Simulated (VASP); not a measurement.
Set up this calculation in VASP 6.6.1, as the native input.

```yaml
Task: single point
Functional: r2SCAN
Dispersion: rVV10
Potentials_or_basis: VASP PAW PBE potentials, release 64 (Hg, Te)
Cutoff: 550 eV
k_mesh: 8 × 8 × 8
Occupations: fermi-dirac, width 0.03 eV
Spin: no spin polarisation
Dipole_correction: no
Further_INCAR_settings: ALGO = Normal; EDIFF = 1e-06; NBANDS = 16
```

Crystal: HgTe.

```xyz
2
Lattice="0.0000 3.2646 3.2646 3.2646 0.0000 3.2646 3.2646 3.2646 0.0000" Properties=species:S:1:pos:R:3 pbc="T T T"
Hg    0.0000    0.0000    0.0000
Te    1.6323    1.6323    1.6323
```

These files were run (other wordings do the same):

POSCAR

```
HgTe
1.0
    0.0000000000      3.2646069228      3.2646069228
    3.2646069228      0.0000000000      3.2646069228
    3.2646069228      3.2646069228      0.0000000000
Hg Te
1 1
Direct
    0.0000000000      0.0000000000      0.0000000000
    0.2500000000      0.2500000000      0.2500000000
```

INCAR.step1

```
SYSTEM = HgTe
PREC = Accurate ; ENCUT = 550
ISMEAR = -1 ; SIGMA = 0.03
LREAL = .FALSE. ; LASPH = .TRUE.
NELM = 120 ; NBANDS = 16
GGA = PE ; ALGO = Normal
EDIFF = 1E-5 ; LWAVE = .TRUE.
LCHARG = .FALSE. ; GGA_COMPAT = .FALSE.
```

INCAR.step2

```
SYSTEM = HgTe
PREC = Accurate ; ENCUT = 550
EDIFF = 1E-6 ; ISMEAR = -1
SIGMA = 0.03 ; LREAL = .FALSE.
LASPH = .TRUE. ; NELM = 120
ALGO = Normal ; ISIF = 2
LWAVE = .FALSE. ; LCHARG = .FALSE.
METAGGA = R2SCAN ; LMIXTAU = .TRUE.
LUSE_VDW = .TRUE. ; IVDW_NL = 2
BPARAM = 11.95 ; CPARAM = 0.0093
NBANDS = 16 ; ISTART = 1
GGA_COMPAT = .FALSE.
```

KPOINTS

```
regular mesh
0
G
  8 8 8
  0 0 0
```

Potentials or basis: VASP PAW PBE potentials, release 64 (Hg, Te).

Command:

```console
$ cat potpaw_PBE.64/Hg/POTCAR potpaw_PBE.64/Te/POTCAR > POTCAR
$ cp INCAR.step1 INCAR
$ mpirun -np 1 vasp_std > vasp.out
$ cp INCAR.step2 INCAR
$ mpirun -np 1 vasp_std > vasp.out
```

Results of the run:

* Pressure: 0.2 GPa
* Band gap on the k mesh: zero (filled and empty bands touch)

Caveat: semilocal functionals underestimate gaps, and a narrow one can read as zero; the PAW data sets were made with another functional, which shifts forces and pressure a little; spin-orbit coupling is left out, which moves the levels of the heavy elements.

Wall time 3.5 min on 1 thread of Intel(R) Xeon(R) Processor (Emerald Rapids), with other jobs on the host, peak memory 0.4 GiB.
